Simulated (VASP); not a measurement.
Wanted: the native input for a VASP 6.6.1 run.

```yaml
Task: single point
Functional: PBEsol
Potentials_or_basis: VASP PAW PBE potentials, release 64 (Mo_sv)
Cutoff: 500 eV
k_mesh: 16 × 16 × 16
Occupations: fermi-dirac, width 0.03 eV
Spin: no spin polarisation
Dipole_correction: no
Further_INCAR_settings: ALGO = Normal; EDIFF = 1e-06; NBANDS = 13
```

The structure of Mo lies in POSCAR:

```
Mo
1.0
   -1.5800313575      1.5800313575      1.5800313575
    1.5800313575     -1.5800313575      1.5800313575
    1.5800313575      1.5800313575     -1.5800313575
Mo
1
Direct
    0.0000000000      0.0000000000      0.0000000000
```

These files were run (other wordings do the same):

INCAR

```
PREC     = Accurate       # precision mode
ENCUT    = 500            # plane-wave cutoff, eV
EDIFF    = 1E-6           # SCF threshold, eV
ISMEAR   = -1             # smearing method
SIGMA    = 0.03           # smearing width, eV
LREAL    = F              # projectors in reciprocal space
LASPH    = T              # aspherical terms in the spheres
NELM     = 120            # most SCF steps
ALGO     = Normal         # electronic algorithm
ISIF     = 2              # what is computed and relaxed
LWAVE    = F              # write WAVECAR
LCHARG   = F              # write CHGCAR
GGA      = PS             # functional
NBANDS   = 13             # bands
GGA_COMPAT= F
```

KPOINTS

```
Automatic mesh
0
Gamma
  16 16 16
```

Potentials or basis: VASP PAW PBE potentials, release 64 (Mo_sv).

The run is started by

```sh
$ cat potpaw_PBE.64/Mo_sv/POTCAR > POTCAR
$ mpirun -np 1 vasp_std > vasp.out
```

Results of the run:

The pressure is -7.3 GPa. The band gap on the k mesh is zero (bands 7 and 8 overlap by 5.31 eV).

Caveat: the cell stands under tension; the PAW data sets were made with another functional, which shifts forces and pressure a little.

Wall time 7.7 s on 1 thread of Intel(R) Xeon(R) 6975P-C (Granite Rapids), on a shared host, peak memory 0.14 GiB.
